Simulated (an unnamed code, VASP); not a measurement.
**One calculation of TiAl3, two programs**

```xyz
12
Lattice="3.8222 0.0000 0.0000 0.0000 3.8222 0.0000 0.0000 0.0000 27.7017" Properties=species:S:1:pos:R:3 pbc="T T T"
Al    1.9111    0.0000    8.5000
Al    0.0000    1.9111    8.5000
Al    0.0000    0.0000   10.6403
Al    0.0000    1.9111   12.7807
Al    1.9111    0.0000   12.7807
Al    1.9111    1.9111   14.9838
Al    1.9111    0.0000   17.1275
Al    0.0000    1.9111   17.1275
Al    0.0000    0.0000   19.3685
Ti    1.9111    1.9111   10.6403
Ti    0.0000    0.0000   14.9246
Ti    1.9111    1.9111   19.2131
```

Alike in both runs: task single point; functional PBE; k mesh 19 × 19 × 1; occupations gaussian, width 0.1 eV; no spin polarisation.

```csv
,VASP,unnamed code
version,VASP 6.6.1,unnamed code
potentials or method,"VASP PAW PBE potentials, release 64 (Al, Ti_sv)","scalar-relativistic, plane waves, PAW"
plane-wave cutoff (eV),520,420
valence electrons in the cell,63,63
```

```csv
,VASP,unnamed code,unnamed code less VASP
gap on the k mesh at the Fermi level (eV),none,none,-
rms of the force components (eV/Å),0.125,0.126,+0.0008
```

A gap of «none» marks a metal or a gap that the smearing closes. The functional is the same, so the differences come from potentials, cutoffs and numerics. The unnamed code's warnings: published levels not confirmed, xc potential rough in thin density.

How long it took:

|  | VASP | unnamed code |
| --- | --- | --- |
| wall time | not given | 66 s |
| run on | 1 core | 1 thread |
| processor | Intel Xeon 8259CL | Intel Xeon 6975P-C (Granite Rapids) |
| launch command | `mpirun -np 1 vasp_std > vasp.out` | `dft run input.yaml --threads 1 --pin off --max-ram 2211MiB --backend cpu --events-out ev --progress --plain --runs-dir out` |

Each run was timed once on a shared host, so it is rough. A time includes anything else that the run computed. The unnamed code was a development build. These times show the scale of the cost.
